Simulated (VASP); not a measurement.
Here is a VASP 6.6.1 calculation.

File POSCAR:

```
Ni
1.0
    0.0000000000      1.7330608651      1.7330608651
    1.7330608651      0.0000000000      1.7330608651
    1.7330608651      1.7330608651      0.0000000000
Ni
1
Direct
    0.0000000000      0.0000000000      0.0000000000
```

File INCAR.step1:

```
SYSTEM = Ni
PREC = Accurate
ENCUT = 660
ISMEAR = 1
SIGMA = 0.3
LREAL = .FALSE.
LASPH = .TRUE.
NELM = 120
NBANDS = 11
GGA = PE
ALGO = Normal
EDIFF = 1E-5
LWAVE = .TRUE.
LCHARG = .FALSE.
GGA_COMPAT = .FALSE.
```

INCAR.step2

```
SYSTEM = Ni
PREC = Accurate
ENCUT = 660
EDIFF = 1E-6
ISMEAR = 1
SIGMA = 0.3
LREAL = .FALSE.
LASPH = .TRUE.
NELM = 120
ALGO = Normal
ISIF = 2
LWAVE = .FALSE.
LCHARG = .TRUE.
METAGGA = R2SCAN
LMIXTAU = .TRUE.
LELF = .TRUE.
LVHAR = .TRUE.
NBANDS = 11
ISTART = 1
GGA_COMPAT = .FALSE.
```

KPOINTS

```
Automatic mesh
0
G
  15 15 15
  0 0 0
```

Potentials or basis: VASP PAW PBE potentials, release 64 (Ni).

Launch:

```sh
$ cat potpaw_PBE.64/Ni/POTCAR > POTCAR
$ cp INCAR.step1 INCAR
$ mpirun -np 1 vasp_std > vasp.out
$ cp INCAR.step2 INCAR
$ mpirun -np 1 vasp_std > vasp.out
```

**Question.** Predict the pressure.

**Answer.** 0.0 GPa.

**Question.** Predict the band gap on the k mesh.

**Answer.** Zero (bands 5 and 6 overlap by 1.11 eV).

Caveat: the PAW data sets were made with another functional, which shifts forces and pressure a little; the run has no spin polarisation. Spin polarisation is off, so any magnetic state and its effect on volume and gap are missing.

The r2SCAN single point behind this took 52 s of wall time on one MPI rank of Intel Xeon (Emerald Rapids). The host was shared with other jobs, which can slow a run.
